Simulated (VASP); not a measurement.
# C in VASP: single point with PBE

Aim: the single point of C with PBE.

All numbers are computed with VASP 6.6.1; they aren't measurements. Logs are shortened: lines on timing, memory, paths and dates and some standing lists are left out, and cuts for length are marked.

### Step 1. The cell of the first run

The typed cell holds 8 atoms: a = 2.469 Å, b = 4.270 Å, c = 8.826 Å, α = 88.73°, β = 91.00°, γ = 89.99°.

### Step 2. Single point, PBE

The input, INCAR:

```
SYSTEM = C
PREC     = Accurate       ! precision mode
ENCUT    = 520            ! plane-wave cutoff, eV
EDIFF    = 1E-6           ! SCF threshold, eV
ISMEAR   = 0              ! smearing method
SIGMA    = 0.2            ! smearing width, eV
LREAL    = .FALSE.        ! projectors in reciprocal space
LASPH    = .TRUE.         ! aspherical terms in the spheres
NELM     = 80             ! most SCF steps
ALGO     = Normal         ! electronic algorithm
ISIF     = 2              ! what is computed and relaxed
LWAVE    = .FALSE.        ! write WAVECAR
LCHARG   = .FALSE.        ! write CHGCAR
GGA      = PE             ! functional
NBANDS   = 26             ! bands
```

The input, KPOINTS:

```
Automatic mesh
0
G
  8 6 4
  0 0 0
```

The input, POSCAR:

```
C
1.0
    1.2339856148     -2.1378714449      0.0216120170
   -3.6976294873     -2.1352796766     -0.0479689151
   -0.1223377236      0.0177387196     -8.8246365507
C
8
Direct
   -0.0264979490      0.6727462988      0.7509175155
    0.0264848793      0.6603706276      0.2490834734
    0.4733911580      0.1727243663      0.7509301152
    0.5267080685      0.1603893818      0.2490706255
    0.4734998896      0.8396155882      0.7509308707
    0.5264348494      0.8272770091      0.2490680386
   -0.0265889657      0.3395962775      0.7509326665
    0.0265680701      0.3272804506      0.2490666947
```

Potentials or basis: VASP PAW PBE potentials, release 64 (C).

Launch:

```console
cat potpaw_PBE.64/C/POTCAR > POTCAR
mpirun -np 1 vasp_std > vasp.out
```

OUTCAR:

```text
SYSTEM = C
   PREC = Accurate
   ENCUT = 520
   EDIFF = 1E-6
   ISMEAR = 0
   LREAL = .FALSE.
   LASPH = .TRUE.
   NELM = 80
   ISIF = 2
   GGA = PE

 ion  position               nearest neighbor table
   1  0.974  0.673  0.751-   7 1.42   5 1.43   5 1.43
   2  0.026  0.660  0.249-   8 1.42   6 1.43   6 1.43
   3  0.473  0.173  0.751-   5 1.42   7 1.43   7 1.43
   4  0.527  0.160  0.249-   6 1.42   8 1.42   8 1.43
   5  0.473  0.840  0.751-   3 1.42   1 1.43   1 1.43
   6  0.526  0.827  0.249-   4 1.42   2 1.43   2 1.43
   7  0.973  0.340  0.751-   1 1.42   3 1.43   3 1.43
   8  0.027  0.327  0.249-   2 1.42   4 1.42   4 1.43

  LATTYP: Found a triclinic cell.
 ALAT       =     9.7184409344
 B/A-ratio  =     0.4393863577
 C/A-ratio  =     0.2540055991
 COS(alpha) =     0.0001038937
 COS(beta)  =     0.0158688605
 COS(gamma) =     0.4191982431

  Lattice vectors:

 A1 = (  -3.5752917637,  -2.1530183962,   8.7766676356)
 A2 = (  -3.6976294873,  -2.1352796766,  -0.0479689151)
 A3 = (   1.2339856148,  -2.1378714449,   0.0216120170)

Analysis of symmetry for initial positions (statically):
=====================================================================
 Subroutine PRICEL returns:
 Original cell was already a primitive cell.

 Routine SETGRP: Setting up the symmetry group for a
 triclinic supercell.

 Subroutine GETGRP returns: Found  1 space group operations
 (whereof  1 operations were pure point group operations)
 out of a pool of  2 trial point group operations.

The static configuration has the point symmetry C_1 .

Analysis of symmetry for dynamics (positions and initial velocities):
=====================================================================
 Subroutine PRICEL returns:
 Original cell was already a primitive cell.

 Routine SETGRP: Setting up the symmetry group for a
 triclinic supercell.

 Subroutine GETGRP returns: Found  1 space group operations
 (whereof  1 operations were pure point group operations)
 out of a pool of  2 trial point group operations.

The dynamic configuration has the point symmetry C_1 .

 Subroutine INISYM returns: Found  1 space group operations
 (whereof  1 operations are pure point group operations),
 and found     1 'primitive' translations

----------------------------------------------------------------------------------------
[... 108 lines left out ...]
   NSW    =      0    number of steps for IOM
   IBRION =     -1    ionic relax: 0-MD 1-quasi-New 2-CG
   NFREE  =      0    steps in history (QN), initial steepest desc. (CG)
   ISIF   =      2    stress and relaxation
   ISYM   =      2    0-nonsym 1-usesym 2-fastsym
   POTIM  = 0.5000    time-step for ionic-motion
   TEBEG  =    0.0;   TEEND  =   0.0 temperature during run
   PSTRESS=    0.0 pullay stress
   NELECT =      32.0000    total number of electrons
   NUPDOWN=      -1.0000    fix difference up-down
   EMIN   =  10.00;   EMAX   =-10.00  energy-range for DOS
   EFERMI =   0.00;   METHOD = LEGACY
   ISMEAR =     0;   SIGMA  =   0.20  broadening in eV -4-tet -1-fermi 0-gaus
   EFERMI_NEDOS =   21; number of points for ismear=-14 and -15
   IALGO  =     38    algorithm
   IMIX   =      4    mixing-type and parameters
     AMIX     =   0.40;   BMIX     =  1.00
     AMIX_MAG =   1.60;   BMIX_MAG =  1.00
  volume/ion in A,a.u.               =      11.62        78.44
  Fermi-wavevector in a.u.,A,eV,Ry     =   1.147207  2.167907 17.906407  1.316084
  Thomas-Fermi vector in A             =   2.283888
   LORBIT       =      0    0 simple, 1 ext, 2 COOP (PROOUT), +10 PAW based schemes
   GGA     = PE    functional components
   LHFCALC =     F    Hartree Fock is set to
   AEXX    =    0.0000 exact exchange contribution
   IVDW    =     0    specifies the selected vdW correction
   LEPSILON=     F    determine dielectric tensor
   LRPA    =     F    only Hartree local field effects (RPA)
 non-spin polarized calculation
 Gauss-broadening in eV      SIGMA  =   0.20
  energy-cutoff  :      520.00
  volume of cell :       92.99
 maximum number of plane-waves:      2538
   NGX =  9   NGY = 15   NGZ = 33

 number of electron      32.0000008 magnetization

 Free energy of the ion-electron system (eV)
  ---------------------------------------------------
  ext. energy  EPLUGINS =         0.00000000
  ---------------------------------------------------
  free energy    TOTEN  =       -73.81124732 eV

  energy without entropy =      -73.81124288  energy(sigma->0) =      -73.81124510

 E-fermi :   2.5567     XC(G=0):  -8.5084

 val. band max:        2.0293894809   @ k =   0.3750   0.0000  -0.0000
 cond. band min:       3.0864807529   @ k =   0.3750   0.0000  -0.0000
 fundamental gap:      1.0570912720
 Fermi energy:         2.5567211107

 k-point     1 :       0.0000    0.0000    0.0000
  band No.  band energies     occupation
      1     -16.9671      2.00000
      2     -16.9417      2.00000
      3     -11.7114      2.00000
      4     -11.6955      2.00000
      5     -10.6875      2.00000
      6     -10.6741      2.00000
[... 685 lines left out ...]
     25      11.8463      0.00000
     26      11.8476      0.00000

 [... further k-points ...]

------------------------ aborting loop because EDIFF is reached ----------------------------------------

  FORCE on cell =-STRESS in cart. coord.  units (eV):
  Direction    XX          YY          ZZ          XY          YZ          ZX
  --------------------------------------------------------------------------------------
  -------------------------------------------------------------------------------------
  Total        0.2237456      0.1924610      0.0004909     -0.0049654     -0.0004654      0.0067212
  in kB        3.8549248      3.3159214      0.0084581     -0.0855486     -0.0080187      0.1158002
  external PRESSURE =       2.3931015 kB  Pullay stress =       0.0000000 kB

 VOLUME and BASIS-vectors are now :
 -----------------------------------------------------------------------------
  energy-cutoff  :      520.00
  volume of cell :       92.99
      direct lattice vectors                 reciprocal lattice vectors
     1.233985615 -2.137871445  0.021612017     0.202638538 -0.350826947 -0.003514429
    -3.697629487 -2.135279677 -0.047968915    -0.202871214 -0.117071802  0.002577114
    -0.122337724  0.017738720 -8.824636551     0.001599039 -0.000222816 -0.113341730

 POSITION                                       TOTAL-FORCE (eV/Angst)
 -----------------------------------------------------------------------------------
     -1.37814     -3.50440     -6.63781         0.006143      0.005151     -0.001378
     -2.43960     -1.46228     -2.22918        -0.005573     -0.000488      0.001683
     -0.14638     -1.36754     -6.62474         0.003233     -0.004183      0.000032
      0.02642     -1.46409     -2.19427        -0.008977      0.017313      0.000107
     -2.61216     -2.79178     -6.65673        -0.002822      0.002297      0.001658
     -2.43982     -2.88750     -2.22624         0.006763     -0.008176     -0.001893
     -0.14639     -2.79284     -6.62196        -0.007400     -0.002474      0.001381
     -1.20785     -0.75122     -2.21305         0.008633     -0.009440     -0.001591
 -----------------------------------------------------------------------------------
    total drift:                                0.000011      0.000009      0.000019

  FREE ENERGIE OF THE ION-ELECTRON SYSTEM (eV)
  ---------------------------------------------------
  free  energy   TOTEN  =       -73.8112473157 eV

  energy  without entropy=      -73.8112428781  energy(sigma->0) =      -73.81124510
```

stdout:

```text
POSCAR found type information on POSCAR C
 POSCAR found :  1 types and       8 ions
 scaLAPACK will be used
 LDA part: xc-table for (Slater+PW92), standard interpolation
 POSCAR, INCAR and KPOINTS ok, starting setup
 FFT: planning ... GRIDC
 FFT: planning ... GRID_SOFT
 FFT: planning ... GRID
 WAVECAR not read
 entering main loop
```

It took 85 s on 1 thread of Intel Xeon 6975P-C (Granite Rapids), shared host; peak memory 0.28 GiB.

What came out:

| Item | Value |
| --- | --- |
| Free energy | -73.8112 eV |
| Pressure | 0.2 GPa |
| Largest force | 0.020 eV/Å |

Forces on the atoms (eV/Å):
```
C    0.006  0.005 -0.001
C   -0.006  0.000  0.002
C    0.003 -0.004  0.000
C   -0.009  0.017  0.000
C   -0.003  0.002  0.002
C    0.007 -0.008 -0.002
C   -0.007 -0.002  0.001
C    0.009 -0.009 -0.002
```

Stress tensor (GPa, compression positive):
```
 0.39 -0.01  0.01
-0.01  0.33  0.00
 0.01  0.00  0.00
```

Caveat: this functional lacks dispersion, which binds layers or chains, so the pressure and a relaxed spacing across them are unreliable.
